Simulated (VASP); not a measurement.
# Y2AlSi2 (P1) in VASP: a series of runs, part 2 of 2

VASP 6.6.1. Earlier steps stand in the parts before.

### Step 4. Single point, LDA

File INCAR:

```
PREC     = Accurate       # precision mode
ENCUT    = 520            # plane-wave cutoff, eV
EDIFF    = 1E-6           # SCF threshold, eV
ISMEAR   = -1             # smearing method
SIGMA    = 0.36           # smearing width, eV
LREAL    = Auto         
LASPH    = T              # aspherical terms in the spheres
NELM     = 100            # most SCF steps
ALGO     = Normal         # electronic algorithm
ISIF     = 2              # what is computed and relaxed
LWAVE    = F              # write WAVECAR
LCHARG   = T              # write CHGCAR
LELF     = T              # ELF
LVHAR    = T            
NBANDS   = 82             # bands
```

File KPOINTS:

```
Automatic mesh
0
Gamma
  2 2 1
```

File POSCAR:

```
Y2AlSi2
1.0
    8.3614690000      0.0000000000      0.0000000000
    0.0000000000      5.9335460000      0.0000000000
    0.0000000000      0.0000000000      8.9426430000
Y Al Si
8 4 8
Direct
    0.2177129402      0.0566945971      0.3296788209
   -0.0894938437      0.6020346012      0.2401191683
    0.6492997821      0.0355268165      0.3055919821
    0.4503036488      0.4817186890      0.2228423968
    0.4473376628      0.6296909133      0.7762022928
    0.2424334767     -0.0215385538      0.7628393530
   -0.0154637899      0.5671145045      0.7431136410
    0.7966542721      0.2232728962      0.7531665974
   -0.0045685752      0.0830532029      0.0095162023
    0.4589384951     -0.1527922763      0.0839349172
    0.2547758055      0.5952090032      0.4398475932
    0.6932753084      0.5930180705      0.4943169486
    0.3234001107      0.2659286706     -0.0252721707
   -0.0139688373      0.4052551375      0.4915213545
    0.7261403469      0.3139100969      0.0639520106
    0.5133786898      0.3228423610      0.5434634928
    0.4176419239      0.9244050691      0.5174085558
    0.1734025445      0.6677794358     -0.0146153659
    0.0555883183      0.8794235353      0.5007579974
    0.7225046221      0.7399959485      0.0100417740
```

On the command line:

```bash
cat potpaw_LDA.64/Y_sv/POTCAR potpaw_LDA.64/Al/POTCAR potpaw_LDA.64/Si/POTCAR > POTCAR
mpirun -np 1 vasp_std > vasp.out
```

Wall time 4.6 min (1 thread of Intel Xeon 6975P-C (Granite Rapids), shared host); peak memory 0.42 GiB.

It converged, with:

* Free energy: -120.9965 eV
* Pressure: 4.0 GPa
* Largest force: 6.550 eV/Å
* Band gap on the k mesh: 0.02 eV (least direct gap 0.16 eV)

Forces on the atoms (eV/Å):
```
Y    1.042  3.599 -5.373
Y    1.721  0.520 -1.310
Y    1.795  0.224  1.084
Y    1.468 -1.313 -0.149
Y    1.827 -1.923  0.455
Y   -1.703  2.184 -0.682
Y    0.994  3.176  2.842
Y   -2.375 -2.742 -1.087
Al   0.176 -0.190  0.508
Al  -1.861  3.059 -2.340
Al  -1.024 -0.951  1.921
Al   1.228  1.389  0.046
Si  -0.388  0.435  0.861
Si  -0.041 -2.371 -0.912
Si  -0.127  0.340 -1.068
Si  -2.251 -2.093  0.011
Si   2.709 -0.689  1.225
Si   1.008 -0.295  1.611
Si  -4.091 -1.995  3.326
Si  -0.107 -0.364 -0.968
```

Stress tensor (GPa, compression positive):
```
 0.79  2.39 -1.14
 2.39  5.46 -1.61
-1.14 -1.61  5.87
```

Levels at points of the mesh, in eV from the valence-band top:
```tsv
k point	band 64	band 65	band 66	band 67	band 68	band 69
(0.00, 0.00, 0.00)	-0.50	-0.23	0.00	0.16	0.25	0.58
(0.50, 0.00, 0.00)	-0.68	-0.20	-0.10	0.10	0.22	0.51
(0.00, 0.50, 0.00)	-0.40	-0.23	-0.15	0.02	0.11	0.18
(0.50, 0.50, 0.00)	-0.37	-0.25	-0.08	0.11	0.19	0.28
```

Caveat: the k points lie up to 0.70 Å⁻¹ apart; the smearing spreads over this small gap; so wide a smearing shifts energies and pressures; forces of over 1 eV/Å act on the atoms, so gaps and moduli don't describe the material at rest. A k mesh can miss the band edges.

### Step 5. Single point, LDA

This run uses another cell than the first one, of 21.67 Å³/atom.

INCAR, as its differences from that of step 4:

```diff
@@ -2,3 +2,3 @@
 ENCUT    = 520            # plane-wave cutoff, eV
-EDIFF    = 1E-6           # SCF threshold, eV
+EDIFF    = 1E-7           # SCF threshold, eV
 ISMEAR   = -1             # smearing method
@@ -12,2 +12,3 @@
 LCHARG   = T              # write CHGCAR
+GGA      = CA             # functional
 LELF     = T              # ELF
```

File KPOINTS:

```
regular mesh
0
Gamma
  2 2 1
```

File POSCAR:

```
Y2AlSi2
1.0
    8.2968780000      0.0000000000      0.0000000000
    0.0000000000      5.8877100000      0.0000000000
    0.0000000000      0.0000000000      8.8735630000
Y Al Si
8 4 8
Direct
    0.2267358879      0.0746300344      0.3197362773
   -0.0766312341      0.6041228253      0.2421011718
    0.6353233108     -0.0004246133      0.2887115356
    0.4486386325      0.5246352147      0.2485134776
    0.4442273347      0.6021186505      0.7585453555
    0.2309784476     -0.0028703859      0.7685188013
   -0.0177657186      0.5740941724      0.7591539047
    0.7967575273      0.1807324070      0.7653858997
   -0.0237438709      0.0789101365      0.0645062192
    0.4220382655     -0.0888800569      0.0317009075
    0.2144782652      0.5902124935      0.4531099852
    0.7051447544      0.6066195516      0.5082062301
    0.3450454496      0.2752683131     -0.0061418395
   -0.0187419895      0.3945167136      0.5110573960
    0.7797631832      0.2850344192      0.0609225404
    0.4786258156      0.2584875953      0.5684976824
    0.4410936258      0.8995347937      0.5112827846
    0.1488511703      0.7148110216     -0.0117878241
    0.0490907544      0.8861000287      0.5468716456
    0.7522106508      0.7450265044      0.0160814771
```

Potentials or basis: VASP PAW LDA potentials, release 64 (Y_sv, Al, Si).

On the command line:

```bash
cat potpaw_LDA.64/Y_sv/POTCAR potpaw_LDA.64/Al/POTCAR potpaw_LDA.64/Si/POTCAR > POTCAR
mpirun -np 1 vasp_std > vasp.out
```

OUTCAR:

```text
PREC = Accurate
   ENCUT = 520
   EDIFF = 1E-7
   ISMEAR = -1
   LREAL = Auto
   LASPH = T
   NELM = 100
   ISIF = 2
   GGA = CA

 ion  position               nearest neighbor table
   1  0.227  0.075  0.320-  17 2.67  19 2.73   9 3.07  11 3.09  10 3.18  16 3.23  14 3.25  11 3.26
                            13 3.27   4 3.29   3 3.43  18 3.68   4 3.78   2 3.81   6 4.01   2 4.07
   2  0.923  0.604  0.242-  20 2.59  14 2.73  15 2.74  12 2.98  18 3.00  11 3.06   9 3.24  19 3.34
                             3 3.36   9 3.50   1 3.81   4 3.97   1 4.07   3 4.31   7 4.32
   3  0.635  1.000  0.289-  17 2.62  15 2.89  10 2.93  20 3.01  12 3.08  16 3.19   4 3.22   2 3.36
                             1 3.43   4 3.48   9 3.49   2 4.31
   4  0.449  0.525  0.249-  11 2.69  13 2.83  10 2.99  12 3.17  17 3.21   3 3.22  16 3.25   1 3.29
                             3 3.48  20 3.50  15 3.51  18 3.57   1 3.78   2 3.97
   5  0.444  0.602  0.759-  16 2.65  17 2.81   6 2.92  13 2.96  10 3.04  12 3.10  18 3.26  11 3.31
                            20 3.53   8 3.84   7 3.84   6 3.98
   6  0.231  0.997  0.769-  19 2.56  18 2.65  13 2.75  10 2.87   5 2.92  17 2.93  16 3.12   7 3.24
                             9 3.41  11 3.69   8 3.76   7 3.98   5 3.98   1 4.01
   7  0.982  0.574  0.759-  14 2.44  18 2.59  19 2.69   8 2.78  20 3.14  12 3.21   6 3.24  11 3.33
                            15 3.59   5 3.84   8 3.89   6 3.98   2 4.32
   8  0.797  0.181  0.765-  15 2.70   7 2.78  14 3.00   9 3.10  16 3.20  19 3.34  20 3.42  12 3.47
                             6 3.76   5 3.84   7 3.89
   9  0.976  0.079  0.065-  15 2.03  18 2.67  20 2.74   1 3.07   8 3.10   2 3.24   6 3.41   3 3.49
                             2 3.50
  10  0.422  0.911  0.032-  13 2.26  18 2.57   6 2.87  20 2.91   3 2.93   4 2.99   5 3.04   1 3.18

  11  0.214  0.590  0.453-  14 2.31  19 2.37  17 2.67   4 2.69   2 3.06   1 3.09  16 3.11   1 3.26
                             5 3.31   7 3.33   6 3.69
  12  0.705  0.607  0.508-  14 2.61  17 2.79  16 2.83   2 2.98   3 3.08   5 3.10   4 3.17   7 3.21
                             8 3.47
  13  0.345  0.275  0.994-  10 2.26   6 2.75   4 2.83   5 2.96  18 3.06   1 3.27
  14  0.981  0.395  0.511-  11 2.31   7 2.44  12 2.61   2 2.73  19 2.97   8 3.00  19 3.06   1 3.25

  15  0.780  0.285  0.061-   9 2.03   8 2.70   2 2.74  20 2.75   3 2.89   4 3.51   7 3.59
  16  0.479  0.258  0.568-  17 2.20   5 2.65  12 2.83  11 3.11   6 3.12   3 3.19   8 3.20   1 3.23
                             4 3.25
  17  0.441  0.900  0.511-  16 2.20   3 2.62   1 2.67  11 2.67  12 2.79   5 2.81   6 2.93   4 3.21

  18  0.149  0.715  0.988-  10 2.57   7 2.59   6 2.65   9 2.67   2 3.00  13 3.06   5 3.26   4 3.57
                             1 3.68
  19  0.049  0.886  0.547-  11 2.37   6 2.56   7 2.69   1 2.73  14 2.97  14 3.06   8 3.34   2 3.34

  20  0.752  0.745  0.016-   2 2.59   9 2.74  15 2.75  10 2.91   3 3.01   7 3.14   8 3.42   4 3.50
                             5 3.53

  LATTYP: Found a simple orthorhombic cell.
 ALAT       =     5.8877100000
 B/A-ratio  =     1.4091859144
 C/A-ratio  =     1.5071331638

  Lattice vectors:

 A1 = (   0.0000000000,  -5.8877100000,   0.0000000000)
 A2 = (   8.2968780000,   0.0000000000,   0.0000000000)
 A3 = (   0.0000000000,   0.0000000000,   8.8735630000)

Analysis of symmetry for initial positions (statically):
=====================================================================
 Subroutine PRICEL returns:
 Original cell was already a primitive cell.

 Routine SETGRP: Setting up the symmetry group for a
 simple orthorhombic supercell.

 Subroutine GETGRP returns: Found  1 space group operations
 (whereof  1 operations were pure point group operations)
 out of a pool of  8 trial point group operations.

The static configuration has the point symmetry C_1 .

Analysis of symmetry for dynamics (positions and initial velocities):
=====================================================================
[... 114 lines left out ...]
   NGXF,Y,Z  is equivalent  to a cutoff of  25.65, 27.11, 26.23 a.u.
 SYSTEM =  unknown system
   PREC   = accura    normal or accurate (medium, high low for compatibility)
   ISTART =      0    job   : 0-new  1-cont  2-samecut
   ICHARG =      2    charge: 1-file 2-atom 10-const
   ISPIN  =      1    spin polarized calculation?
   LNONCOLLINEAR =      F non collinear calculations
   LSORBIT =      F    spin-orbit coupling
   LASPH  =      T    aspherical Exc in radial PAW
   ENCUT  =  520.0 eV  38.22 Ry    6.18 a.u.  15.43 10.95 16.50*2*pi/ulx,y,z
   NELM   =    100;   NELMIN=  2; NELMDL= -5     # of ELM steps
   EDIFF  = 0.1E-06   stopping-criterion for ELM
   LREAL  =      T    real-space projection
   EDIFFG = 0.1E-05   stopping-criterion for IOM
   NSW    =      0    number of steps for IOM
   IBRION =     -1    ionic relax: 0-MD 1-quasi-New 2-CG
   NFREE  =      0    steps in history (QN), initial steepest desc. (CG)
   ISIF   =      2    stress and relaxation
   ISYM   =      2    0-nonsym 1-usesym 2-fastsym
   POTIM  = 0.5000    time-step for ionic-motion
   TEBEG  =    0.0;   TEEND  =   0.0 temperature during run
   PSTRESS=    0.0 pullay stress
   NELECT =     132.0000    total number of electrons
   NUPDOWN=      -1.0000    fix difference up-down
   EMIN   =  10.00;   EMAX   =-10.00  energy-range for DOS
   EFERMI =   0.00;   METHOD = LEGACY
   ISMEAR =    -1;   SIGMA  =   0.36  broadening in eV -4-tet -1-fermi 0-gaus
   EFERMI_NEDOS =   21; number of points for ismear=-14 and -15
   IALGO  =     38    algorithm
   IMIX   =      4    mixing-type and parameters
     AMIX     =   0.40;   BMIX     =  1.00
     AMIX_MAG =   1.60;   BMIX_MAG =  1.00
  volume/ion in A,a.u.               =      21.67       146.26
  Fermi-wavevector in a.u.,A,eV,Ry     =   1.101403  2.081351 16.505085  1.213090
  Thomas-Fermi vector in A             =   2.237830
   LORBIT       =      0    0 simple, 1 ext, 2 COOP (PROOUT), +10 PAW based schemes
   GGA     = CA    functional components
   LHFCALC =     F    Hartree Fock is set to
   AEXX    =    0.0000 exact exchange contribution
   IVDW    =     0    specifies the selected vdW correction
   LEPSILON=     F    determine dielectric tensor
   LRPA    =     F    only Hartree local field effects (RPA)
 non-spin polarized calculation
  energy-cutoff  :      520.00
  volume of cell :      433.47
 maximum number of plane-waves:     11742
 NGX is ok and might be reduce to    64
   NGX = 31   NGY = 21   NGZ = 33

 number of electron     132.0000000 magnetization

 Free energy of the ion-electron system (eV)
  ---------------------------------------------------
  ext. energy  EPLUGINS =         0.00000000
  ---------------------------------------------------
  free energy    TOTEN  =      -122.89778598 eV

  energy without entropy =     -117.67427461  energy(sigma->0) =     -120.28603030

 E-fermi :   5.1551     XC(G=0): -10.1871

 val. band max:        5.0854327112   @ k =   0.5000   0.0000   0.0000
 cond. band min:       5.2544737770   @ k =   0.0000   0.5000   0.0000
 fundamental gap:      0.1690410658
 Fermi energy:         5.1551295223

 k-point     1 :       0.0000    0.0000    0.0000
  band No.  band energies     occupation
      1     -37.3370      2.00000
      2     -36.8535      2.00000
      3     -36.8419      2.00000
      4     -36.7853      2.00000
      5     -36.7347      2.00000
      6     -36.4713      2.00000
[... 313 lines left out ...]
     77       6.8830      0.01633
     78       7.0207      0.01117
 [bands above 78 left out]

------------------------ aborting loop because EDIFF is reached ----------------------------------------

  FORCE on cell =-STRESS in cart. coord.  units (eV):
  Direction    XX          YY          ZZ          XY          YZ          ZX
  --------------------------------------------------------------------------------------
  -------------------------------------------------------------------------------------
  Total        8.0108516     22.1504941     13.8271129     -0.4774956      0.5381870      4.2344237
  in kB       29.6094349     81.8718962     51.1073002     -1.7649028      1.9892283     15.6511318
  external PRESSURE =      54.1962104 kB  Pullay stress =       0.0000000 kB

 VOLUME and BASIS-vectors are now :
 -----------------------------------------------------------------------------
  energy-cutoff  :      520.00
  volume of cell :      433.47
      direct lattice vectors                 reciprocal lattice vectors
     8.296878000  0.000000000  0.000000000     0.120527263  0.000000000  0.000000000
     0.000000000  5.887710000  0.000000000     0.000000000  0.169845322  0.000000000
     0.000000000  0.000000000  8.873563000     0.000000000  0.000000000  0.112694303

 POSITION                                       TOTAL-FORCE (eV/Angst)
 -----------------------------------------------------------------------------------
      1.88120      0.43940      2.83720        -0.825348      0.654685     -1.067559
      7.66108      3.55690      2.14830         1.759467     -0.170564      0.207879
      5.27120      5.88521      2.56190         2.082423      1.454508     -0.349831
      3.72230      3.08890      2.20520         1.577869      0.214570     -0.959499
      3.68570      3.54510      6.73100         0.937215     -0.915888      1.241863
      1.91640      5.87081      6.81950         0.496415      3.018895     -0.911147
[... 12 lines left out ...]
      0.40730      5.21710      4.85270        -2.700788      0.505844     -1.256712
      6.24100      4.38650      0.14270        -1.458931      0.287340     -1.262475
 -----------------------------------------------------------------------------------
    total drift:                                0.007174      0.002126      0.003736

  FREE ENERGIE OF THE ION-ELECTRON SYSTEM (eV)
  ---------------------------------------------------
  free  energy   TOTEN  =      -122.8977859791 eV

  energy  without entropy=     -117.6742746125  energy(sigma->0) =     -120.28603030
```

Run time: 6.9 min. Hardware: 1 thread of Intel Xeon 6975P-C (Granite Rapids), shared host; peak memory 0.42 GiB.

Results:

- Free energy: -122.8978 eV
- Pressure: 5.4 GPa
- Largest force: 6.533 eV/Å
- Band gap on the k mesh: zero (bands 66 and 67 overlap by 0.06 eV)

Forces on the atoms (eV/Å):
```
Y   -0.825  0.655 -1.068
Y    1.759 -0.171  0.208
Y    2.082  1.455 -0.350
Y    1.578  0.215 -0.959
Y    0.937 -0.916  1.242
Y    0.496  3.019 -0.911
Y   -0.575  1.453  2.860
Y   -1.560 -2.404 -1.615
Al   4.371 -3.373 -0.310
Al   0.870 -1.428  0.362
Al   0.731 -0.070  1.210
Al  -0.128 -0.371  0.412
Si  -0.642  1.959  0.209
Si  -1.040 -3.078 -1.228
Si  -5.143  4.027 -0.125
Si   0.201  0.952 -1.034
Si  -0.020 -2.412  1.111
Si   1.067 -0.304  2.506
Si  -2.701  0.506 -1.257
Si  -1.459  0.287 -1.262
```

Levels at points of the mesh, in eV from the Fermi level:
| k point | band 63 | band 64 | band 65 | band 66 | band 67 | band 68 | band 69 | band 70 |
| --- | --- | --- | --- | --- | --- | --- | --- | --- |
| (0.00, 0.00, 0.00) | -0.73 | -0.38 | -0.22 | -0.14 | 0.23 | 0.43 | 0.71 | 1.00 |
| (0.50, 0.00, 0.00) | -0.78 | -0.69 | -0.31 | -0.07 | 0.15 | 0.29 | 0.52 | 0.56 |
| (0.00, 0.50, 0.00) | -0.60 | -0.37 | -0.33 | -0.27 | -0.13 | 0.10 | 0.23 | 0.47 |
| (0.50, 0.50, 0.00) | -0.54 | -0.40 | -0.24 | -0.17 | 0.15 | 0.26 | 0.36 | 0.41 |

Caveat: the k points lie up to 0.71 Å⁻¹ apart; the atoms stand as in a frame of molecular dynamics; so wide a smearing shifts energies and pressures; forces of over 1 eV/Å act on the atoms, so gaps and moduli don't describe the material at rest.

### Step 6. The runs side by side

| cell | gap on the mesh (eV) | pressure (GPa) | largest force (eV/Å) |
| --- | --- | --- | --- |
| a = 8.361, b = 5.934, c = 8.943 Å, 20 atoms, atomic positions A | 0.10 | 2.2 | 4.46 |
| a = 8.361, b = 5.934, c = 8.943 Å, 20 atoms, atomic positions B | none | 3.9 | 4.90 |
| a = 8.361, b = 5.934, c = 8.943 Å, 20 atoms, atomic positions C | 0.02 | 4.0 | 6.55 |
| a = 8.297, b = 5.888, c = 8.874 Å, 20 atoms, atomic positions D | none | 5.4 | 6.53 |

Alike in all rows: task single point; level LDA; potentials or basis VASP PAW LDA potentials, release 64 (Y_sv, Al, Si); no spin polarisation; k mesh 2 × 2 × 1; cutoff (eV) 520; smearing fermi-dirac 0.36 eV.

Caveats: all runs use coarse meshes; so wide a smearing shifts energies and pressures; forces of over 1 eV/Å act on the atoms, so gaps and moduli don't describe the material at rest; the smearing spreads over this small gap (at least some runs); the atoms stand as in a frame of molecular dynamics (at least some runs).

Total energies depend on the potentials used, so only differences within one code and one set of settings carry meaning.

The gap in the log of VASP goes by the Fermi energy; the results here count the filled bands.